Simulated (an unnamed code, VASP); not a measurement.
# Ge2P3 in VASP and in the unnamed code

POSCAR

```
Ge2P3
1.0
    3.9846257524      0.0000000000      0.0000000000
   -1.9923128762      3.4507871262      0.0000000000
    0.0000000000      0.0000000000      6.1994304219
Ge P
2 3
Direct
    0.3333333333      0.6666666667      0.2450000000
    0.6666666667      0.3333333333      0.7550000000
    0.0000000000      0.0000000000      0.0000000000
    0.3333333333      0.6666666667      0.6450000000
    0.6666666667      0.3333333333      0.3550000000
```

Contents of INCAR.step1:

```
SYSTEM = Ge2P3
  PREC = Accurate
  ENCUT = 600
  ISMEAR = 0
  SIGMA = 0.1
  LREAL = .False.
  LASPH = .True.
  NELM = 100
  GGA = PE
  ALGO = Normal
  EDIFF = 1E-4
  LWAVE = .True.
  LCHARG = .False.
```

Contents of INCAR.step2:

```
SYSTEM = Ge2P3
  PREC = Accurate
  ENCUT = 600
  EDIFF = 1E-6
  ISMEAR = 0
  SIGMA = 0.1
  LREAL = .False.
  LASPH = .True.
  NELM = 100
  ALGO = Normal
  ISIF = 3
  LWAVE = .False.
  LCHARG = .False.
  METAGGA = R2SCAN
  LMIXTAU = .True.
  IBRION = 2
  NSW = 90
  EDIFFG = -0.04
  ISTART = 1
```

KPOINTS

```
regular mesh
0
Gamma
  6 6 4
  0 0 0
```

Input for the unnamed code:

```yaml
crystal:
  lattice:
    - [3.9846257524, 0.0, 0.0]
    - [-1.9923128762, 3.4507871262, 0.0]
    - [0.0, 0.0, 6.1994304219]
  atoms:
    - { symbol: Ge, position: [0.3333333333, 0.6666666667, 0.245] }
    - { symbol: Ge, position: [0.6666666667, 0.3333333333, 0.755] }
    - { symbol: P, position: [0.0, 0.0, 0.0] }
    - { symbol: P, position: [0.3333333333, 0.6666666667, 0.645] }
    - { symbol: P, position: [0.6666666667, 0.3333333333, 0.355] }
basis:
  ecutwfc: 500
kpoints:
  mp_grid: { grid: [6, 6, 4] }
hamiltonian:
  xc: r2scan
scf:
  occupations: { method: gaussian, width: 0.1 }
  lower_state_search: "off"
output:
  forces: true
  stress: true
  eigenvalues: true
relax:
  adjacent_minimum: "off"
  f_tol: 0.04
  max_steps: 70
  cell: { stress_tol: 0.4 }
```

Alike in both runs: task relaxation of cell and atoms; functional r2SCAN; k mesh 6 × 6 × 4; occupations gaussian, width 0.1 eV; no spin polarisation.

|  | VASP | unnamed code |
| --- | --- | --- |
| version | VASP 6.6.1 | unnamed code |
| potentials or method | VASP PAW PBE potentials, release 64 (Ge_d, P) | scalar-relativistic, plane waves, PAW |
| plane-wave cutoff (eV) | 600 | 500 |
| valence electrons in the cell | 43 | 43 |

The unnamed code gave:

| Quantity | Value |
| --- | --- |
| gap on the k mesh at the Fermi level, each at its own relaxed structure (eV) | none |
| relaxed volume (Å³/atom) | 17.82 |
| relaxed length of the cell vector where the two differ most in proportion (Å) | 8.423 |

Problem. Which values does VASP return?

Solution. gap on the k mesh at the Fermi level, each at its own relaxed structure (eV): none; relaxed volume (Å³/atom): 16.80; relaxed length of the cell vector where the two differ most in proportion (Å): 7.920.

VASP's potentials were made for PBE, not for r2SCAN. A gap of «none» marks a metal or a gap that the smearing closes. One of these differences is far larger than is usual between the two programs; its cause wasn't traced.

Time and hardware:

- unnamed code: 74 s of wall time on 1 thread (processor not recorded), started by `dft run input.yaml --threads 1 --pin off --max-ram 2560MiB --backend cpu --events-out ev --progress --plain --runs-dir out`.

Each run was timed once on a host shared with other jobs, which can slow it. The unnamed code's time covers its whole relaxation, of 15 steps. The unnamed code was a development build.
